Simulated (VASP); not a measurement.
Write the native input for VASP 6.6.1 that does the following.

| Quantity | Value |
| --- | --- |
| Task | single point |
| Functional | PBEsol |
| Potentials or basis | VASP PAW PBE potentials, release 64 (Th, Si) |
| Cutoff | 520 eV |
| k mesh | 4 × 4 × 4 |
| Occupations | gaussian, width 0.05 eV |
| Spin | no spin polarisation |
| Dipole correction | no |
| Further INCAR settings | ALGO = Normal; EDIFF = 1e-06; NBANDS = 21 |

The structure of Th2Si lies in POSCAR:

```
Th2Si
1.0
    0.0000000000      3.6416560512      3.6416560512
    3.6416560512      0.0000000000      3.6416560512
    3.6416560512      3.6416560512      0.0000000000
Th Si
2 1
Direct
    0.2500000000      0.2500000000      0.2500000000
    0.7500000000      0.7500000000      0.7500000000
    0.0000000000      0.0000000000      0.0000000000
```

One way to write it, as run:

INCAR

```
PREC = Accurate
ENCUT = 520
EDIFF = 1E-6
ISMEAR = 0
SIGMA = 0.05
LREAL = F
LASPH = T
NELM = 80
ALGO = Normal
ISIF = 2
LWAVE = F
LCHARG = T
GGA = PS
LELF = T
LVHAR = T
NBANDS = 21
```

KPOINTS

```
Automatic mesh
0
Gamma
  4 4 4
```

Potentials or basis: VASP PAW PBE potentials, release 64 (Th, Si).

Command:

```bash
$ cat potpaw_PBE.64/Th/POTCAR potpaw_PBE.64/Si/POTCAR > POTCAR
$ mpirun -np 1 vasp_std > vasp.out
```

It gave:

| Property | Result |
| --- | --- |
| Pressure | -8.4 GPa |
| Band gap on the k mesh | zero (bands 14 and 15 overlap by 0.90 eV) |

Caveat: the k points lie up to 0.37 Å⁻¹ apart, too coarse for converged energies and pressures of a metal; the PAW data sets were made with another functional, which shifts forces and pressure a little; spin-orbit coupling is left out, which moves the levels of the heavy elements.

Wall time 38 s on 1 thread of AMD EPYC 7R13 Processor (Zen 3), with other jobs on the host, peak memory 0.21 GiB.
